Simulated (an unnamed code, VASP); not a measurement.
**Zr2N: VASP beside the unnamed code**

```
CELL_PARAMETERS angstrom
3.26730 0.00000 0.00000
0.00000 3.26730 0.00000
0.00000 0.00000 4.50426
ATOMIC_POSITIONS crystal
Zr 0.50000 0.50000 0.00000
Zr 0.00000 0.00000 0.50000
N 0.50000 0.50000 0.50000
```

Alike in both runs: functional PBE; k mesh 14 × 14 × 10; occupations gaussian, width 0.1 eV; no spin polarisation.

The unnamed code relaxed the structure, and its values are those at the end. VASP's run is a single point on that final structure, the one shown.

```csv
,VASP,unnamed code
version,VASP 6.6.1,unnamed code
potentials or method,"VASP PAW PBE potentials, release 64 (Zr_sv, N), cutoff 600 eV","scalar-relativistic, plane waves, PAW"
valence electrons in the cell,29,29
```

The unnamed code gave:

| Quantity | Value |
| --- | --- |
| gap on the k mesh at the Fermi level (eV) | none |
| pressure (GPa) | 0.0 |

Which values does VASP return?

gap on the k mesh at the Fermi level (eV): none; pressure (GPa): 0.1.

A gap of «none» marks a metal or a gap that the smearing closes.

How long it took:

- unnamed code: 19 s of wall time on 1 thread of an Arm Neoverse V2, started by `dft run input.yaml --threads 1 --pin off --max-ram 3072MiB --backend cpu --events-out ev --progress --plain --runs-dir out`.

Each run was timed once on a host shared with other jobs, which can slow it. The unnamed code's time covers its whole relaxation, of 2 steps. The unnamed code was a development build.
